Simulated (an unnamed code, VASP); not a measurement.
## Two plane-wave programs on MgGa2O2

```
CELL_PARAMETERS angstrom
3.44806 0.00000 0.00000
-1.72403 2.98611 0.00000
0.00000 0.00000 8.01226
ATOMIC_POSITIONS crystal
Mg 0.33333 0.66667 0.68999
Ga 0.00000 0.00000 0.45056
Ga 0.00000 0.00000 0.00976
O 0.33333 0.66667 0.93845
O 0.00000 0.00000 0.22998
```

Alike in both runs: functional PBE; k mesh 4 × 4 × 2; occupations gaussian, width 0.15 eV; no spin polarisation.

The unnamed code relaxed the structure, and its values are those at the end. VASP's run is a single point on that final structure, the one shown.

|  | VASP | unnamed code |
| --- | --- | --- |
| version | VASP 6.6.1 | unnamed code |
| potentials or method | VASP PAW PBE potentials, release 64 (Mg, Ga_d, O) | scalar-relativistic, plane waves, PAW |
| plane-wave cutoff (eV) | 600 | 420 |
| valence electrons in the cell | 40 | 48 |

```csv
,VASP,unnamed code,unnamed code less VASP
gap on the k mesh at the Fermi level (eV),0.47,0.47,-0.001
least direct gap on the mesh (eV),0.93,0.93,+0.002
pressure (GPa),0.2,0.3,+0.06
rms of the force components (eV/Å),0.015,0.018,+0.0022
```

The functional is the same, so the differences come from potentials, cutoffs and numerics. VASP's potentials hold 40 valence electrons a cell and the unnamed code's 48, so a difference there can come from the potentials and not from the codes.

The k mesh is coarse, so the values compare programs but aren't converged.

Time and hardware:

|  | unnamed code | VASP |
| --- | --- | --- |
| wall time | 26 s | not given |
| run on | 1 thread | 1 core |
| processor | Arm Neoverse V2 | Intel Xeon 8481C |
| launch command | `dft run input.yaml --threads 1 --pin off --max-ram 2560MiB --backend cpu --events-out ev --progress --plain --runs-dir out` | `mpirun -np 1 vasp_std > vasp.out` |

Each run was timed once on a shared host, so it is rough. The unnamed code's time covers its whole relaxation, of 14 steps. The unnamed code was a development build.
